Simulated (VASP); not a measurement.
# H4CN2O (P-42_1m) in VASP: single point with r2SCAN+D3(BJ)

Aim: the single point of H4CN2O with r2SCAN+D3(BJ).

All numbers are computed with VASP 6.6.1; they aren't measurements. Logs are shortened: lines on timing, memory, paths and dates and some standing lists are left out, and cuts for length are marked.

## Step 1: The cell of the first run

It takes space group P-42_1m (No. 113, tetragonal). Conventional cell: a = 5.483 Å, b = 5.483 Å, c = 4.658 Å, α = 90.00°, β = 90.00°, γ = 90.00°. Within 1.4 Å of H (site symmetry m) lie 1 N at 1.01 Å. Within 1.4 Å of H (site symmetry m) lie 1 N at 1.01 Å. Within 1.7 Å of C (site symmetry 2mm) lie 1 O at 1.26 Å and 2 N at 1.34 Å. Within 1.4 Å of N (site symmetry m) lie 2 H at 1.01 Å and 1 C at 1.34 Å. O (site symmetry 2mm) has 1 C at 1.26 Å within 1.7 Å.

## Step 2: Single point, r2SCAN+D3(BJ)

The input, POSCAR:

```
H4CN2O
1.0
    5.4832716849      0.0000000000      0.0000000000
    0.0000000000      5.4832716849      0.0000000000
    0.0000000000      0.0000000000      4.6582777767
H C N O
8 2 4 2
Direct
    0.2619609645      0.7619609645      0.2794558543
    0.7619609645      0.7380390355      0.7205441457
    0.7380390355      0.2380390355      0.2794558543
    0.2380390355      0.2619609645      0.7205441457
    0.1463552379      0.6463552379      0.9566646221
    0.6463552379      0.8536447621      0.0433353779
    0.8536447621      0.3536447621      0.9566646221
    0.3536447621      0.1463552379      0.0433353779
    0.0000000000      0.5000000000      0.3229581268
    0.5000000000      0.0000000000      0.6770418732
    0.1479064604      0.6479064604      0.1736223937
    0.6479064604      0.8520935396      0.8263776063
    0.8520935396      0.3520935396      0.1736223937
    0.3520935396      0.1479064604      0.8263776063
    0.0000000000      0.5000000000      0.5941604070
    0.5000000000      0.0000000000      0.4058395930
```

The input, INCAR.step1:

```
PREC = Accurate ; ENCUT = 520
ISMEAR = 0 ; SIGMA = 0.02
LREAL = Auto ; LASPH = T
NELM = 60 ; NBANDS = 38
GGA = PE ; ALGO = Normal
EDIFF = 1E-4 ; LWAVE = T
LCHARG = F
```

The input, INCAR.step2:

```
PREC = Accurate ; ENCUT = 520
EDIFF = 1E-6 ; ISMEAR = 0
SIGMA = 0.02 ; LREAL = Auto
LASPH = T ; NELM = 60
ALGO = Normal ; ISIF = 2
LWAVE = F ; LCHARG = F
METAGGA = R2SCAN ; LMIXTAU = T
IVDW = 12 ; VDW_S6 = 1.0
VDW_S8 = 0.78981345 ; VDW_A1 = 0.49484001
VDW_A2 = 5.73083694 ; NBANDS = 38
ISTART = 1
```

The input, KPOINTS:

```
Automatic mesh
0
Gamma
  4 4 6
```

Potentials or basis: VASP PAW PBE potentials, release 64 (H, C, N, O).

Run with:

```console
> cat potpaw_PBE.64/H/POTCAR potpaw_PBE.64/C/POTCAR potpaw_PBE.64/N/POTCAR potpaw_PBE.64/O/POTCAR > POTCAR
> cp INCAR.step1 INCAR
> mpirun -np 1 vasp_std > vasp.out
> cp INCAR.step2 INCAR
> mpirun -np 1 vasp_std > vasp.out
```

OUTCAR:

```text
PREC = Accurate
   ENCUT = 520
   EDIFF = 1E-6
   ISMEAR = 0
   LREAL = Auto
   LASPH = T
   NELM = 60
   ISIF = 2
   METAGGA = R2SCAN
   IVDW = 12
   ISTART = 1
 IVDW          = 12

 ion  position               nearest neighbor table
   1  0.262  0.762  0.279-  11 1.01
   2  0.762  0.738  0.721-  12 1.01
   3  0.738  0.238  0.279-  13 1.01
   4  0.238  0.262  0.721-  14 1.01
   5  0.146  0.646  0.957-  11 1.01
   6  0.646  0.854  0.043-  12 1.01
   7  0.854  0.354  0.957-  13 1.01
   8  0.354  0.146  0.043-  14 1.01
   9  0.000  0.500  0.323-  15 1.26  13 1.34  11 1.34
  10  0.500  0.000  0.677-  16 1.26  14 1.34  12 1.34
  11  0.148  0.648  0.174-   5 1.01   1 1.01   9 1.34
  12  0.648  0.852  0.826-   6 1.01   2 1.01  10 1.34
  13  0.852  0.352  0.174-   7 1.01   3 1.01   9 1.34
  14  0.352  0.148  0.826-   8 1.01   4 1.01  10 1.34
  15  0.000  0.500  0.594-   9 1.26
  16  0.500  0.000  0.406-  10 1.26

  LATTYP: Found a simple tetragonal cell.
 ALAT       =     5.4832716849
 C/A-ratio  =     0.8495434924

  Lattice vectors:

 A1 = (   5.4832716849,   0.0000000000,   0.0000000000)
 A2 = (   0.0000000000,   5.4832716849,   0.0000000000)
 A3 = (   0.0000000000,   0.0000000000,   4.6582777767)

Analysis of symmetry for initial positions (statically):
=====================================================================
 Subroutine PRICEL returns:
 Original cell was already a primitive cell.

 Routine SETGRP: Setting up the symmetry group for a
 simple tetragonal supercell.

 Subroutine GETGRP returns: Found  8 space group operations
 (whereof  4 operations were pure point group operations)
 out of a pool of 16 trial point group operations.

The static configuration has the point symmetry S_4 .
 The point group associated with its full space group is D_2d.

Analysis of symmetry for dynamics (positions and initial velocities):
=====================================================================
 Subroutine PRICEL returns:
 Original cell was already a primitive cell.

 Routine SETGRP: Setting up the symmetry group for a
 simple tetragonal supercell.

 Subroutine GETGRP returns: Found  8 space group operations
 (whereof  4 operations were pure point group operations)
 out of a pool of 16 trial point group operations.

The dynamic configuration has the point symmetry S_4 .
 The point group associated with its full space group is D_2d.

 Subroutine INISYM returns: Found  8 space group operations
 (whereof  4 operations are pure point group operations),
 and found     1 'primitive' translations

----------------------------------------------------------------------------------------

                                     Primitive cell

  volume of cell :     140.0570

  direct lattice vectors                    reciprocal lattice vectors
     5.483271685  0.000000000  0.000000000     0.182372871  0.000000000  0.000000000
     0.000000000  5.483271685  0.000000000     0.000000000  0.182372871  0.000000000
     0.000000000  0.000000000  4.658277777     0.000000000  0.000000000  0.214671612

  length of vectors
     5.483271685  5.483271685  4.658277777     0.182372871  0.182372871  0.214671612

  position of ions in fractional coordinates (direct lattice)
     0.261960964  0.761960964  0.279455854
     0.761960964  0.738039036  0.720544146
     0.738039036  0.238039036  0.279455854
     0.238039036  0.261960964  0.720544146
     0.146355238  0.646355238  0.956664622
     0.646355238  0.853644762  0.043335378
[... 8 lines left out ...]
     0.000000000  0.500000000  0.594160407
     0.500000000  0.000000000  0.405839593

  ion indices of the primitive-cell ions
   primitive index   ion index
                 1           1
                 2           2
                 3           3
                 4           4
                 5           5
                 6           6
[... 8 lines left out ...]
                15          15
                16          16

----------------------------------------------------------------------------------------

 KPOINTS: Automatic mesh

Automatic generation of k-mesh.
 Grid dimensions read from file:
 generate k-points for:    4    4    6

 Generating k-lattice:

  Cartesian coordinates                     Fractional coordinates (reciprocal lattice)
     0.045593218  0.000000000  0.000000000     0.250000000  0.000000000  0.000000000
     0.000000000  0.045593218  0.000000000     0.000000000  0.250000000  0.000000000
     0.000000000  0.000000000  0.035778602     0.000000000  0.000000000  0.166666667

  Length of vectors
     0.045593218  0.045593218  0.035778602

  Shift w.r.t. Gamma in fractional coordinates (k-lattice)
     0.000000000  0.000000000  0.000000000

 Subroutine IBZKPT returns following result:
 ===========================================

 Found     24 irreducible k-points:

 Following reciprocal coordinates:
            Coordinates               Weight
  0.000000  0.000000  0.000000      1.000000
  0.250000  0.000000  0.000000      4.000000
  0.500000  0.000000  0.000000      2.000000
  0.250000  0.250000  0.000000      4.000000
  0.500000  0.250000  0.000000      4.000000
  0.500000  0.500000  0.000000      1.000000
[... 16 lines left out ...]
  0.500000  0.250000  0.500000      4.000000
  0.500000  0.500000  0.500000      1.000000
   k-points           NKPTS =     24   k-points in BZ     NKDIM =     24   number of bands    NBANDS=     38
   number of dos      NEDOS =    301   number of ions     NIONS =     16
   total plane-waves  NPLWV =  63504
   dimension x,y,z NGX =    42 NGY =   42 NGZ =   36
   dimension x,y,z NGXF=    84 NGYF=   84 NGZF=   72
   ions per type =               8   2   4   2
   NGX,Y,Z   is equivalent  to a cutoff of  12.73, 12.73, 12.85 a.u.
   NGXF,Y,Z  is equivalent  to a cutoff of  25.47, 25.47, 25.70 a.u.
 SYSTEM =  unknown system
   PREC   = accura    normal or accurate (medium, high low for compatibility)
   ISTART =      1    job   : 0-new  1-cont  2-samecut
   ICHARG =      0    charge: 1-file 2-atom 10-const
   ISPIN  =      1    spin polarized calculation?
   LNONCOLLINEAR =      F non collinear calculations
   LSORBIT =      F    spin-orbit coupling
   LASPH  =      T    aspherical Exc in radial PAW
   ENCUT  =  520.0 eV  38.22 Ry    6.18 a.u.  10.20 10.20  8.66*2*pi/ulx,y,z
   NELM   =     60;   NELMIN=  2; NELMDL=  0     # of ELM steps
   EDIFF  = 0.1E-05   stopping-criterion for ELM
   LREAL  =      T    real-space projection
   EDIFFG = 0.1E-04   stopping-criterion for IOM
   NSW    =      0    number of steps for IOM
   IBRION =     -1    ionic relax: 0-MD 1-quasi-New 2-CG
   NFREE  =      0    steps in history (QN), initial steepest desc. (CG)
   ISIF   =      2    stress and relaxation
   ISYM   =      2    0-nonsym 1-usesym 2-fastsym
   POTIM  = 0.5000    time-step for ionic-motion
   TEBEG  =    0.0;   TEEND  =   0.0 temperature during run
   PSTRESS=    0.0 pullay stress
   NELECT =      48.0000    total number of electrons
   NUPDOWN=      -1.0000    fix difference up-down
   EMIN   =  10.00;   EMAX   =-10.00  energy-range for DOS
   EFERMI =   0.00;   METHOD = LEGACY
   ISMEAR =     0;   SIGMA  =   0.02  broadening in eV -4-tet -1-fermi 0-gaus
   EFERMI_NEDOS =   21; number of points for ismear=-14 and -15
   IALGO  =     38    algorithm
   IMIX   =      4    mixing-type and parameters
     AMIX     =   0.40;   BMIX     =  1.00
     AMIX_MAG =   1.60;   BMIX_MAG =  1.00
  volume/ion in A,a.u.               =       8.75        59.07
  Fermi-wavevector in a.u.,A,eV,Ry     =   1.145654  2.164973 17.857971  1.312524
  Thomas-Fermi vector in A             =   2.282342
   LORBIT       =      0    0 simple, 1 ext, 2 COOP (PROOUT), +10 PAW based schemes
   METAGGA = R2SCAN    functional components
   LHFCALC =     F    Hartree Fock is set to
   AEXX    =    0.0000 exact exchange contribution
   IVDW    =    12    specifies the selected vdW correction
   LEPSILON=     F    determine dielectric tensor
   LRPA    =     F    only Hartree local field effects (RPA)
 non-spin polarized calculation
 Gauss-broadening in eV      SIGMA  =   0.02
  energy-cutoff  :      520.00
  volume of cell :      140.06
 maximum number of plane-waves:      3792
 NGX is ok and might be reduce to    42
   NGX = 21   NGY = 21   NGZ = 17

 number of electron      48.0000014 magnetization

 Free energy of the ion-electron system (eV)
  ---------------------------------------------------
  ext. energy  EPLUGINS =         0.00000000
  ---------------------------------------------------
  free energy    TOTEN  =      -104.81056286 eV

  energy without entropy =     -104.81056286  energy(sigma->0) =     -104.81056286

 E-fermi :  -1.1456     XC(G=0):  -8.6485

 val. band max:       -1.3062303836   @ k =   0.0000   0.0000   0.0000
 cond. band min:       4.3310478787   @ k =   0.0000   0.0000   0.0000
 fundamental gap:      5.6372782623
 Fermi energy:        -1.1456372579

 k-point     1 :       0.0000    0.0000    0.0000
  band No.  band energies     occupation
      1     -23.0243      2.00000
      2     -22.8089      2.00000
      3     -19.2626      2.00000
      4     -19.2270      2.00000
      5     -18.1196      2.00000
      6     -18.1196      2.00000
[... 28 lines left out ...]
     35      10.7302      0.00000
     36      11.0723      0.00000

 k-point     2 :       0.2500    0.0000    0.0000
  band No.  band energies     occupation
      1     -22.9932      2.00000
      2     -22.8408      2.00000
      3     -19.2566      2.00000
      4     -19.2314      2.00000
      5     -18.1192      2.00000
      6     -18.1190      2.00000
[... 28 lines left out ...]
     35      10.5478      0.00000
     36      10.6990      0.00000

 k-point     3 :       0.5000    0.0000    0.0000
  band No.  band energies     occupation
      1     -22.9175      2.00000
      2     -22.9175      2.00000
      3     -19.2432      2.00000
      4     -19.2432      2.00000
      5     -18.1186      2.00000
      6     -18.1186      2.00000
[... 28 lines left out ...]
     35      10.9393      0.00000
     36      10.9393      0.00000

 k-point     4 :       0.2500    0.2500    0.0000
  band No.  band energies     occupation
      1     -22.9706      2.00000
      2     -22.8628      2.00000
      3     -19.2503      2.00000
      4     -19.2318      2.00000
      5     -18.1300      2.00000
      6     -18.1184      2.00000
[... 28 lines left out ...]
     35      10.6723      0.00000
     36      10.9224      0.00000

 k-point     5 :       0.5000    0.2500    0.0000
  band No.  band energies     occupation
      1     -22.9164      2.00000
      2     -22.9164      2.00000
      3     -19.2382      2.00000
      4     -19.2382      2.00000
      5     -18.1294      2.00000
      6     -18.1294      2.00000
[... 655 lines left out ...]
 k-point    22 :       0.2500    0.2500    0.5000
  band No.  band energies     occupation
      1     -22.8487      2.00000
      2     -22.7724      2.00000
      3     -19.6578      2.00000
      4     -19.4274      2.00000
      5     -18.0996      2.00000
      6     -18.0690      2.00000
[... 28 lines left out ...]
     35      10.1123      0.00000
     36      10.6858      0.00000

 k-point    23 :       0.5000    0.2500    0.5000
  band No.  band energies     occupation
      1     -22.8105      2.00000
      2     -22.8105      2.00000
      3     -19.5413      2.00000
      4     -19.5413      2.00000
      5     -18.0892      2.00000
      6     -18.0892      2.00000
[... 28 lines left out ...]
     35      10.5711      0.00000
     36      10.5711      0.00000

 k-point    24 :       0.5000    0.5000    0.5000
  band No.  band energies     occupation
      1     -22.8103      2.00000
      2     -22.8103      2.00000
      3     -19.5289      2.00000
      4     -19.5289      2.00000
      5     -18.1095      2.00000
      6     -18.1095      2.00000
[... 28 lines left out ...]
     35      11.2062      0.00000
     36      11.2062      0.00000
 [bands above 36 left out]

------------------------ aborting loop because EDIFF is reached ----------------------------------------

 Edisp (eV)   -0.49192

 E8    (eV) :    -0.0804

  FORCE on cell =-STRESS in cart. coord.  units (eV):
  Direction    XX          YY          ZZ          XY          YZ          ZX
  --------------------------------------------------------------------------------------
  -------------------------------------------------------------------------------------
  Total      -0.05950    -0.05950     1.26359     0.00000     0.00000     0.00000
  in kB      -0.68061    -0.68061    14.45483     0.00000     0.00000     0.00000
  external pressure =        4.36 kB  Pullay stress =        0.00 kB

 VOLUME and BASIS-vectors are now :
 -----------------------------------------------------------------------------
  energy-cutoff  :      520.00
  volume of cell :      140.06
      direct lattice vectors                 reciprocal lattice vectors
     5.483271685  0.000000000  0.000000000     0.182372871  0.000000000  0.000000000
     0.000000000  5.483271685  0.000000000     0.000000000  0.182372871  0.000000000
     0.000000000  0.000000000  4.658277777     0.000000000  0.000000000  0.214671612

 POSITION                                       TOTAL-FORCE (eV/Angst)
 -----------------------------------------------------------------------------------
      1.43640      4.17804      1.30178         0.041960      0.041960      0.023635
      4.17804      4.04687      3.35649         0.041960     -0.041960     -0.023635
      4.04687      1.30523      1.30178        -0.041960     -0.041960      0.023635
      1.30523      1.43640      3.35649        -0.041960      0.041960     -0.023635
      0.80251      3.54414      4.45641        -0.005831     -0.005831     -0.070377
      3.54414      4.68077      0.20187        -0.005831      0.005831      0.070377
[... 8 lines left out ...]
      0.00000      2.74164      2.76776        -0.000000      0.000000      0.459501
      2.74164      0.00000      1.89051        -0.000000      0.000000     -0.459501
 -----------------------------------------------------------------------------------
    total drift:                               -0.000000     -0.000000     -0.000000

  FREE ENERGIE OF THE ION-ELECTRON SYSTEM (eV)
  ---------------------------------------------------
  free  energy   TOTEN  =      -105.3024820112 eV

  energy  without entropy=     -105.3024820112  energy(sigma->0) =     -105.30248201
```

It took 5.1 min on 1 thread of Intel Xeon Platinum 8488C (Sapphire Rapids), shared host; peak memory 0.3 GiB.

Results:

```
Free energy                : -105.3025 eV
Pressure                   : 0.4 GPa
Largest force              : 0.460 eV/Å
Band gap on the k mesh     : 5.64 eV, direct
Dispersion energy per atom : -0.031 eV
```

Forces in eV/Å, atoms in the order of the input:
```
H    0.042  0.042  0.024
H    0.042 -0.042 -0.024
H   -0.042 -0.042  0.024
H   -0.042  0.042 -0.024
H   -0.006 -0.006 -0.070
H   -0.006  0.006  0.070
H    0.006  0.006 -0.070
H    0.006 -0.006  0.070
C    0.000  0.000 -0.338
C    0.000  0.000  0.338
N    0.039  0.039 -0.013
N    0.039 -0.039  0.013
N   -0.039 -0.039 -0.013
N   -0.039  0.039  0.013
O    0.000  0.000  0.460
O    0.000  0.000 -0.460
```

Stress tensor (GPa, compression positive):
```
-0.07  0.00  0.00
 0.00 -0.07  0.00
 0.00  0.00  1.45
```

Caveat: the PAW data sets were made with another functional, which shifts forces and pressure a little. r2SCAN opens gaps a little over a GGA but as a rule still falls short of measured ones.
